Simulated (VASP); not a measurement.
Wanted: the native input for a VASP 6.6.1 run.

```yaml
Task: single point
Functional: PBEsol
Potentials_or_basis: VASP PAW PBE potentials, release 64 (B, N, H)
Cutoff: 520 eV
k_mesh: 1 × 1 × 1
Occupations: gaussian, width 0.05 eV
Spin: no spin polarisation
Dipole_correction: no
Further_INCAR_settings: ALGO = Normal; EDIFF = 1e-06; NBANDS = 55; NELMDL = -8
```

The structure of B9HN10 lies in POSCAR:

```
B9HN10
1.0
    7.5300000000      0.0000000000      0.0000000000
   -3.7650000000      6.5211710000      0.0000000000
    0.0000000000      0.0000000000     13.0000000000
B N H
9 10 1
Direct
   -0.0004642971     -0.0022791919      0.0917193077
    0.0078627156      0.3389171975      0.0509970769
   -0.0085600474      0.6531500247      0.0938153846
    0.3289327786     -0.0045918133      0.0886110000
    0.3351430088      0.3331988994      0.0747224615
    0.3320584101      0.6679027432      0.0685915385
    0.6576418830     -0.0020729406      0.0839268462
    0.6716939313      0.3369209303      0.0956727692
    0.6647103108      0.6671173015      0.0847644615
    0.2190750543      0.1103490462      0.0861453077
    0.2254862439      0.4445756751      0.0517346923
    0.2188258292      0.7724420967      0.0856194615
    0.5509119949      0.1080189432      0.0899926923
    0.5535483250      0.4463598639      0.0868745385
    0.5541210713      0.7790203631      0.0752725385
    0.8874590549      0.1192485215      0.0918006923
    0.8874712200      0.4417126924      0.0366346923
    0.8853610443      0.7776663118      0.0935068462
    0.8730142249      0.4358520885      0.1590750000
    0.8948133287      0.2400840279      0.1610997692
```

The input as run:

INCAR

```
PREC     = Accurate       # precision mode
ENCUT    = 520            # plane-wave cutoff, eV
EDIFF    = 1E-6           # SCF threshold, eV
ISMEAR   = 0              # smearing method
SIGMA    = 0.05           # smearing width, eV
LREAL    = False          # projectors in reciprocal space
LASPH    = True           # aspherical terms in the spheres
NELM     = 120            # most SCF steps
ALGO     = Normal         # electronic algorithm
ISIF     = 2              # what is computed and relaxed
LWAVE    = False          # write WAVECAR
LCHARG   = False          # write CHGCAR
GGA      = PS             # functional
NBANDS   = 55             # bands
GGA_COMPAT= False        
NELMDL   = -8
```

KPOINTS

```
regular mesh
0
Gamma
  1 1 1
```

Potentials or basis: VASP PAW PBE potentials, release 64 (B, N, H).

Command:

```bash
$ cat potpaw_PBE.64/B/POTCAR potpaw_PBE.64/N/POTCAR potpaw_PBE.64/H/POTCAR > POTCAR
$ mpirun -np 1 vasp_gam > vasp.out
```

Results of the run:

```yaml
Largest_force: 0.126 eV/Å
```

Caveat: the k points lie up to 0.96 Å⁻¹ apart; the PAW data sets were made with another functional, which shifts forces and pressure a little.

Run time: 66 s on 1 thread of Intel(R) Xeon(R) 6975P-C (Granite Rapids), on a shared host, peak memory 0.65 GiB.
